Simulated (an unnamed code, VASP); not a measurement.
# HfS2: VASP beside the unnamed code

The input INCAR:

```
SYSTEM = HfS2
PREC = Accurate ; ENCUT = 400
EDIFF = 1E-6 ; ISMEAR = 0
SIGMA = 0.04 ; LREAL = .FALSE.
LASPH = .TRUE. ; NELM = 120
ALGO = Normal ; ISIF = 2
LWAVE = .FALSE. ; LCHARG = .FALSE.
LDIPOL = .TRUE. ; IDIPOL = 3
DIPOL = 0.5 0.5 0.650 ; GGA = PE
IVDW = 12 ; NBANDS = 18
GGA_COMPAT = .FALSE. ; NELMDL = -8
```

KPOINTS

```
regular mesh
0
G
  12 12 1
  0 0 0
```

File POSCAR:

```
HfS2
1.0
    3.6178544114      0.0000000000      0.0000000000
   -1.8089272057      3.1331538274      0.0000000000
    0.0000000000      0.0000000000     25.5061925756
S Hf
2 1
Direct
    0.6666666667      0.3333333333      0.5919626325
    1.0000000000      0.0000000000      0.7072841674
    0.3333333333      0.6666666667      0.6510097965
```

Input for the unnamed code:

```yaml
crystal:
  lattice:
    - [3.6178544114, 0.0, 0.0]
    - [-1.8089272057, 3.1331538274, 0.0]
    - [0.0, 0.0, 25.5061925756]
  atoms:
    - { symbol: S, position: [0.6666666667, 0.3333333333, 0.5919626325] }
    - { symbol: Hf, position: [0.3333333333, 0.6666666667, 0.6510097965] }
    - { symbol: S, position: [1.0, 0.0, 0.7072841674] }
basis:
  ecutwfc: 420
kpoints:
  mp_grid: { grid: [12, 12, 1] }
hamiltonian:
  xc: pbe
  dispersion: d3bj
  pseudopotentials: { kind: paw, paw: { folder: soft_1 } }
scf:
  occupations: { method: gaussian, width: 0.04 }
  n_extra_bands: 7
  max_iter: 160
output:
  forces: true
  eigenvalues: true
  write_density: true
  write_potential: true
  elf: true
  volumetric_format: npy
efield:
  axis: 3
  dipole_correction: true
```

Alike in both runs: task single point; functional PBE; dispersion D3(BJ); k mesh 12 × 12 × 1; occupations gaussian, width 0.04 eV; no spin polarisation.

```csv
,VASP,unnamed code
version,VASP 6.6.1,unnamed code
potentials or method,"VASP PAW PBE potentials, release 64 (S, Hf_pv), cutoff 400 eV","scalar-relativistic, plane waves, PAW"
valence electrons in the cell,22,38
```

The unnamed code gave:

| Item | Value |
| --- | --- |
| gap on the k mesh at the Fermi level (eV) | 1.15 |
| least direct gap on the mesh (eV) | 2.04 |
| rms of the force components (eV/Å) | 0.268 |

Task: Which values does VASP return?

Result: gap on the k mesh at the Fermi level (eV): 1.17; least direct gap on the mesh (eV): 2.06; rms of the force components (eV/Å): 0.279.

VASP's potentials hold 22 valence electrons a cell and the unnamed code's 38, so a difference there can come from the potentials and not from the codes.

Neither program's run includes spin-orbit coupling.

How long it took:

|  | VASP | unnamed code |
| --- | --- | --- |
| wall time | not given | 10 s |
| run on | 1 core | 4 threads |
| processor | AMD EPYC 7R13 (Zen 3) | Intel Xeon at 2.5 GHz (Skylake/Cascade Lake) |
| launch command | `mpirun -np 1 vasp_std > vasp.out` | `dft run input.yaml --threads 4 --pin off --max-ram 10240MiB --backend cpu --events-out ev --progress --plain --runs-dir out` |

Each run was timed once on a shared host, so it is rough. A run may also have computed things that aren't shown. The unnamed code was a development build. These times show the scale of the cost.
